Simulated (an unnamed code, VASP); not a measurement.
**Sc3Al11 in VASP and in the unnamed code**

INCAR

```
ALGO = Normal
EDIFF = 1E-6
ENCUT = 520
GGA = PE
ISIF = 2
ISMEAR = 0
LASPH = True
LCHARG = True
LELF = True
LREAL = False
LVHAR = True
LWAVE = False
NBANDS = 46
NELM = 80
PREC = Accurate
SIGMA = 0.1
```

File KPOINTS:

```
k-points
0
Gamma
  9 9 1
```

File POSCAR:

```
Sc3Al11
1.0
    4.1053305961      0.0000000000      0.0000000000
    0.0000000000      4.1053305961      0.0000000000
    0.0000000000      0.0000000000     27.3159917883
Al Sc
11 3
Direct
    0.0000000000      0.5000000000      0.2745644404
    0.5000000000      0.0000000000      0.2745644404
    0.5000000000      0.5000000000      0.3497096269
    0.0000000000      0.5000000000      0.4248548135
    0.5000000000      0.0000000000      0.4248548135
    0.5000000000      0.5000000000      0.5000000000
    0.0000000000      0.5000000000      0.5751451865
    0.5000000000      0.0000000000      0.5751451865
    0.5000000000      0.5000000000      0.6502903731
    0.0000000000      0.5000000000      0.7254355596
    0.5000000000      0.0000000000      0.7254355596
    0.0000000000      0.0000000000      0.3497096269
    0.0000000000      0.0000000000      0.5000000000
    0.0000000000      0.0000000000      0.6502903731
```

Input for the unnamed code:

```yaml
crystal:
  lattice:
    - [4.1053305961, 0.0, 0.0]
    - [0.0, 4.1053305961, 0.0]
    - [0.0, 0.0, 27.3159917883]
  atoms:
    - { symbol: Al, position: [0.0, 0.5, 0.2745644404] }
    - { symbol: Al, position: [0.5, 0.0, 0.2745644404] }
    - { symbol: Sc, position: [0.0, 0.0, 0.3497096269] }
    - { symbol: Al, position: [0.5, 0.5, 0.3497096269] }
    - { symbol: Al, position: [0.0, 0.5, 0.4248548135] }
    - { symbol: Al, position: [0.5, 0.0, 0.4248548135] }
    - { symbol: Sc, position: [0.0, 0.0, 0.5] }
    - { symbol: Al, position: [0.5, 0.5, 0.5] }
    - { symbol: Al, position: [0.0, 0.5, 0.5751451865] }
    - { symbol: Al, position: [0.5, 0.0, 0.5751451865] }
    - { symbol: Sc, position: [0.0, 0.0, 0.6502903731] }
    - { symbol: Al, position: [0.5, 0.5, 0.6502903731] }
    - { symbol: Al, position: [0.0, 0.5, 0.7254355596] }
    - { symbol: Al, position: [0.5, 0.0, 0.7254355596] }
basis:
  ecutwfc: 420
kpoints:
  mp_grid: { grid: [9, 9, 1] }
hamiltonian:
  xc: pbe
scf:
  occupations: { method: gaussian, width: 0.1 }
output:
  forces: true
  stress: true
  eigenvalues: true
```

Alike in both runs: task single point; functional PBE; k mesh 9 × 9 × 1; occupations gaussian, width 0.1 eV; no spin polarisation.

```csv
,VASP,unnamed code
version,VASP 6.6.1,unnamed code
potentials or method,"VASP PAW PBE potentials, release 64 (Al, Sc_sv)","scalar-relativistic, plane waves, PAW"
plane-wave cutoff (eV),520,420
valence electrons in the cell,66,66
```

The unnamed code gave:

| Quantity | Value |
| --- | --- |
| gap on the k mesh at the Fermi level (eV) | none |
| rms of the force components (eV/Å) | 0.082 |

**Question.** Which values does VASP return?

**Answer.** gap on the k mesh at the Fermi level (eV): none; rms of the force components (eV/Å): 0.083.

A gap of «none» marks a metal or a gap that the smearing closes. The functional is the same, so the differences come from potentials, cutoffs and numerics.

Run times:

- unnamed code: 14 s of wall time on 1 thread of an Intel Xeon 6975P-C (Granite Rapids), started by `dft run input.yaml --threads 1 --pin off --max-ram 2560MiB --backend cpu --events-out ev --progress --plain --runs-dir out`.

Each time is that of a single run on a shared host, so it is rough. A time includes anything else that the run computed. The unnamed code was a development build. These times show the scale of the cost.
